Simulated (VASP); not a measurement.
## SnS2: single point with PBE+D4

System: SnS2, a slab with vacuum.

```
S Sn
1.0
     3.71266    0.00000    0.00000
    -1.85633    3.21526    0.00000
     0.00000    0.00000   24.32000
S Sn
2 1
Direct
  0.33333 0.66667 0.31248
  0.66667 0.33333 0.43298
  0.00000 0.00000 0.37270
```

| Quantity | Value |
| --- | --- |
| Program | VASP 6.6.1 |
| Task | single point |
| Functional | PBE |
| Dispersion | D4 |
| Potentials or basis | VASP PAW PBE potentials, release 64 (S, Sn_d) |
| Cutoff | 400 eV |
| k mesh | 12 × 12 × 1 |
| Occupations | gaussian, width 0.04 eV |
| Spin | no spin polarisation |

The largest force is 0.016 eV/Å, the band gap on the k mesh is 1.61 eV (least direct gap 1.82 eV) and the dispersion energy per atom is -0.261 eV.

Forces on the atoms (eV/Å):
```
S    0.000  0.000  0.000
S    0.000  0.000 -0.016
Sn   0.000  0.000  0.016
```

Levels at points of the mesh, in eV from the valence-band top:
| k point | band 11 | band 12 | band 13 | band 14 | band 15 | band 16 |
| --- | --- | --- | --- | --- | --- | --- |
| (0.00, 0.00, 0.00) | -0.48 | -0.11 | -0.11 | 2.32 | 3.77 | 5.40 |
| (0.50, 0.00, 0.00) | -1.86 | -0.39 | -0.22 | 1.61 | 4.83 | 6.49 |

It took 94 s on 1 thread of Intel(R) Xeon(R) Processor (Emerald Rapids), with other jobs on the host, peak memory 0.31 GiB.

Caveat: spin-orbit coupling is left out, which moves the levels of the heavy elements.
